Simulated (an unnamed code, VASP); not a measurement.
## Two plane-wave programs on WC

Contents of INCAR:

```
SYSTEM = WC
PREC = Accurate ; ENCUT = 600
EDIFF = 1E-7 ; ISMEAR = 0
SIGMA = 0.2 ; LREAL = .False.
LASPH = .True. ; NELM = 120
ALGO = Normal ; ISIF = 3
LWAVE = .False. ; LCHARG = .False.
GGA = PE ; IBRION = 2
NSW = 36 ; EDIFFG = -0.08
GGA_COMPAT = .False. ; NELMIN = 4
```

KPOINTS

```
regular mesh
0
Gamma
  7 7 4
  0 0 0
```

POSCAR

```
WC
1.0
    2.6130008600      0.0000000000      0.0000000000
    0.0000000000      2.6130008600      0.0000000000
    0.0000000000      0.0000000000      4.6048676800
W C
1 1
Direct
    0.0000000000      0.0000000000      0.0000000000
    0.5000000000      0.5000000000      0.5000000000
```

Input for the unnamed code:

```yaml
crystal:
  lattice:
    - [2.61300086, 0.0, 0.0]
    - [0.0, 2.61300086, 0.0]
    - [0.0, 0.0, 4.60486768]
  atoms:
    - { symbol: W, position: [0.0, 0.0, 0.0] }
    - { symbol: C, position: [0.5, 0.5, 0.5] }
basis:
  ecutwfc: 420
kpoints:
  mp_grid: { grid: [7, 7, 4] }
hamiltonian:
  xc: pbe
scf:
  occupations: { method: gaussian, width: 0.2 }
  lower_state_search: "off"
output:
  forces: true
  stress: true
  eigenvalues: true
relax:
  adjacent_minimum: "off"
  f_tol: 0.08
  max_steps: 16
  cell: { stress_tol: 0.8 }
```

Alike in both runs: task relaxation of cell and atoms; functional PBE; k mesh 7 × 7 × 4; occupations gaussian, width 0.2 eV; no spin polarisation.

|  | VASP | unnamed code |
| --- | --- | --- |
| version | VASP 6.6.1 | unnamed code |
| potentials or method | VASP PAW PBE potentials, release 64 (W_sv, C), cutoff 600 eV | scalar-relativistic, plane waves, PAW |
| valence electrons in the cell | 18 | 18 |

|  | VASP | unnamed code | unnamed code less VASP |
| --- | --- | --- | --- |
| gap on the k mesh at the Fermi level, each at its own relaxed structure (eV) | none | none | - |
| relaxed volume (Å³/atom) | 10.22 | 10.19 | -0.032 |
| relaxed cell length with the largest relative difference (Å) | 2.730 | 2.727 | -0.0033 |

A gap of «none» marks a metal or a gap that the smearing closes.

Neither program's run includes spin-orbit coupling. Noted on VASP's run: the volume moved by over 15 %.

Time and hardware:

|  | unnamed code | VASP |
| --- | --- | --- |
| wall time | 10 s | not given |
| run on | 1 thread | 1 core |
| processor | Arm Neoverse V2 | Intel Xeon Platinum 8488C (Sapphire Rapids) |
| launch command | `dft run input.yaml --threads 1 --pin off --max-ram 2560MiB --backend cpu --events-out ev --progress --plain --runs-dir out` | `mpirun -np 1 vasp_std > vasp.out` |

Each run was timed once on a host shared with other jobs, which can slow it. The unnamed code's time covers its whole relaxation, of 12 steps. The unnamed code was a development build.
